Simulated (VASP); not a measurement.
Runs of VASP 6.6.1 on Cu. The structure is that of space group P6_3/mmc (No. 194), or close to it. The cells are those of the table. This isn't the form of Cu at room conditions, which is fcc.

```tsv
cell	k mesh	gap on the mesh (eV)	pressure (GPa)
a = 2.628, b = 2.628, c = 8.580 Å, angles 90.0, 90.0, 120.0°, 4 atoms	16 × 16 × 5	none	(a)
a = 2.596, b = 2.596, c = 8.476 Å, angles 90.0, 90.0, 120.0°, 4 atoms	16 × 16 × 5	none	-9.7
a = 2.530, b = 2.530, c = 8.262 Å, angles 90.0, 90.0, 120.0°, 4 atoms	19 × 19 × 5	none	0.6
a = 2.564, b = 2.564, c = 8.370 Å, angles 90.0, 90.0, 120.0°, 4 atoms	16 × 16 × 5	none	-5.1
```

Alike in all rows: task single point; level r2SCAN; potentials or basis VASP PAW PBE potentials, release 64 (Cu); no spin polarisation; cutoff (eV) 520; smearing fermi-dirac 0.1 eV.

Task: Fill in the values left out.

Result: (a) -13.3.

Caveats: the PAW data sets were made with another functional, which shifts forces and pressure a little; the cell stands under tension (at least some runs).

A gap of «none» marks levels without a gap at the run's occupations.

Run times: 4 timed runs behind this (r2SCAN single point; inputs of 4 atoms) took 3 to 4.5 min of wall time each, on one MPI rank of Intel Xeon 6975P-C (Granite Rapids). Launch command: `mpirun -np 1 vasp_std > vasp.out`. The hosts were shared with other jobs.
